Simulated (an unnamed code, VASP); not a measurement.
# One calculation of TiO2, two programs

The input INCAR:

```
SYSTEM = TiO2
PREC = Accurate
ENCUT = 520
EDIFF = 1E-7
ISMEAR = -1
SIGMA = 0.05
LREAL = .FALSE.
LASPH = .TRUE.
NELM = 80
ALGO = Normal
ISIF = 2
LWAVE = .FALSE.
LCHARG = .FALSE.
GGA = PE
NBANDS = 60
```

KPOINTS

```
regular mesh
0
G
  6 6 6
  0 0 0
```

POSCAR

```
TiO2
1.0
   -4.3507577183      4.3507577183      1.9253067078
    4.3507577183     -4.3507577183      1.9253067078
    4.3507577183      4.3507577183     -1.9253067078
Ti O
4 8
Direct
    0.2922817050      0.9971447550      0.2894264600
    0.0028552450      0.2922817050      0.2951369500
    0.9971447550      0.7077182950      0.7048630500
    0.7077182950      0.0028552450      0.7105735400
    0.4988638250      0.8492152850      0.3480791100
    0.1616620200      0.1596026000      0.3212646200
    0.1507847150      0.4988638250      0.6496485400
    0.1596026000      0.8383379800      0.9979405800
    0.8403974000      0.1616620200      0.0020594200
    0.8492152850      0.5011361750      0.3503514600
    0.8383379800      0.8403974000      0.6787353800
    0.5011361750      0.1507847150      0.6519208900
```

Contents of input.yaml:

```yaml
crystal:
  lattice:
    - [-4.3507577183, 4.3507577183, 1.9253067078]
    - [4.3507577183, -4.3507577183, 1.9253067078]
    - [4.3507577183, 4.3507577183, -1.9253067078]
  atoms:
    - { symbol: Ti, position: [0.292281705, 0.997144755, 0.28942646] }
    - { symbol: Ti, position: [0.002855245, 0.292281705, 0.29513695] }
    - { symbol: Ti, position: [0.997144755, 0.707718295, 0.70486305] }
    - { symbol: Ti, position: [0.707718295, 0.002855245, 0.71057354] }
    - { symbol: O, position: [0.498863825, 0.849215285, 0.34807911] }
    - { symbol: O, position: [0.16166202, 0.1596026, 0.32126462] }
    - { symbol: O, position: [0.150784715, 0.498863825, 0.64964854] }
    - { symbol: O, position: [0.1596026, 0.83833798, 0.99794058] }
    - { symbol: O, position: [0.8403974, 0.16166202, 0.00205942] }
    - { symbol: O, position: [0.849215285, 0.501136175, 0.35035146] }
    - { symbol: O, position: [0.83833798, 0.8403974, 0.67873538] }
    - { symbol: O, position: [0.501136175, 0.150784715, 0.65192089] }
hamiltonian:
  xc: pbe
  pseudopotentials: { kind: paw }
kpoints:
  mp_grid: { grid: [6, 6, 6] }
scf:
  occupations: { method: fermi_dirac, width: 0.05 }
output:
  forces: true
  stress: true
  eigenvalues: true
  write_density: true
  write_potential: true
  elf: true
  volumetric_format: npy
```

Alike in both runs: task single point; functional PBE; k mesh 6 × 6 × 6; occupations fermi-dirac, width 0.05 eV; no spin polarisation.

|  | VASP | unnamed code |
| --- | --- | --- |
| version | VASP 6.6.1 | unnamed code |
| potentials or method | VASP PAW PBE potentials, release 64 (Ti_sv, O) | unnamed-code PAW |
| plane-wave cutoff (eV) | 520 | 420 |
| valence electrons in the cell | 96 | 96 |

```tsv
	VASP	unnamed code	unnamed code less VASP
gap on the k mesh at the Fermi level (eV)	1.62	1.64	+0.020
least direct gap on the mesh (eV)	2.27	2.28	+0.019
pressure (GPa)	0.1	-0.5	-0.58
traceless stress, the component that is largest in VASP (GPa)	-3.91	-3.72	+0.191
rms of the force components (eV/Å)	0.126	0.105	-0.0206
```

Atom by atom the forces differ by 0.029 eV/Å (rms over components).

Run times:

|  | VASP | unnamed code |
| --- | --- | --- |
| wall time | not given | 4.8 s |
| run on | 1 core | 4 threads |
| processor | Intel Xeon Platinum 8375C (Ice Lake) | Intel Xeon 6975P-C (Granite Rapids) |
| launch command | `mpirun -np 1 vasp_std > vasp.out` | `dft run input.yaml --threads 4 --pin off --max-ram 11264MiB --backend cpu --events-out ev --progress --plain --runs-dir out` |

Each time is that of a single run on a host shared with other jobs, which can slow it. A time includes anything else that the run computed. The unnamed code was a development build.
